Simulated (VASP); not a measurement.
Runs of VASP 6.6.1 on BiB2Sb. The structure is trigonal, space group R3m (No. 160). The conventional cell has a = 3.793 Å, b = 3.793 Å, c = 18.605 Å, α = 90.00°, β = 90.00°, γ = 120.00°. Within 3.0 Å of Sb (site symmetry 3m) lie 4 B at 2.26 to 2.31 Å. Within 3.1 Å of Bi (site symmetry 3m) lie 4 B at 2.34 to 2.39 Å. B (site symmetry 3m) has 3 Sb at 2.31 Å and 1 Bi at 2.39 Å within 3.0 Å. Within 3.0 Å of B (site symmetry 3m) lie 1 Sb at 2.26 Å and 3 Bi at 2.34 Å. 

```tsv
level	k mesh	cutoff (eV)	gap on the mesh (eV)	pressure (GPa)	largest force (eV/Å)
PBE	6 × 6 × 6	500	0.58	1.5	0.05
PBEsol	2 × 2 × 2	500	0.50	0.8	0.34
r2SCAN	4 × 4 × 4	550	0.70	(a)	0.03
PBE	4 × 4 × 4	500	0.58	1.5	0.03
```

Alike in all rows: task single point; potentials or basis VASP PAW PBE potentials, release 64 (Sb, Bi_d, B); no spin polarisation; cell as given; smearing gaussian 0.01 eV.

Task: Estimate the missing entries.

Result: (a) 0.1.

Caveats: some runs use coarse meshes; spin-orbit coupling is left out, which moves the levels of the heavy elements; the PAW data sets were made with another functional, which shifts forces and pressure a little (at least some runs).

A k mesh can miss the band edges, and the runs leave out spin-orbit coupling on Bi, Sb.

Wall time of the runs with 4 atoms in the input: PBEsol single point, 44 s; PBE single point (2 runs), 40 s to 2.3 min each; r2SCAN single point, 5 min. They ran on one MPI rank of Intel Xeon (Emerald Rapids) or Intel Xeon 8481C. Launch command: `mpirun -np 1 vasp_std > vasp.out`. This isn't a like-for-like benchmark. The hosts were shared with other jobs.
